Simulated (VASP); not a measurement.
# CoO: single point with PBE

The system is CoO.

```
CELL_PARAMETERS angstrom
2.61615 0.00000 0.00000
0.00000 2.61615 0.00000
0.00000 0.00000 2.61615
ATOMIC_POSITIONS crystal
Co 0.00000 0.00000 0.00000
O 0.50000 0.50000 0.50000
```

| Property | Result |
| --- | --- |
| Program | VASP 6.6.1 |
| Task | single point |
| Functional | PBE |
| Potentials or basis | VASP PAW PBE potentials, release 64 (Co, O) |
| Cutoff | 520 eV |
| k mesh | 16 × 16 × 16 |
| Occupations | gaussian, width 0.1 eV |
| Spin | no spin polarisation |
| Dipole correction | no |
| Further INCAR settings | ALGO = Normal; EDIFF = 1e-06; NBANDS = 14 |

| Property | Result |
| --- | --- |
| Pressure | -14.2 GPa |
| Band gap on the k mesh | zero (an odd number of electrons rules out a gap without spin polarisation) |

Levels at points of the mesh, in eV from the Fermi level:
```
           k point  band 4  band 5  band 6  band 7  band 8  band 9  band 10  band 11
(0.00, 0.00, 0.00)   -2.86   -2.78   -2.78   -0.39   -0.39   -0.39     1.10    15.95
(0.50, 0.00, 0.00)   -3.72   -2.38   -0.30   -0.03    0.79    0.79     6.50     8.43
(0.50, 0.50, 0.00)   -2.37   -1.99   -1.24   -1.04   -1.04    0.21     6.57    11.44
(0.50, 0.50, 0.50)   -6.70    0.25    0.25    1.09    1.09    1.09     7.24     7.24
```

It took 16 s on 1 thread of Intel(R) Xeon(R) 6975P-C (Granite Rapids), on a shared host, peak memory 0.16 GiB.

Caveat: the cell stands under tension; an odd number of electrons without spin polarisation forces a metal; a magnetic or distorted state may lie lower; the run has no spin polarisation; semilocal functionals often make such compounds metallic where correlation or magnetic order opens a gap, which also shifts bond lengths. Spin polarisation is off, so any magnetic state and its effect on volume and gap are missing.
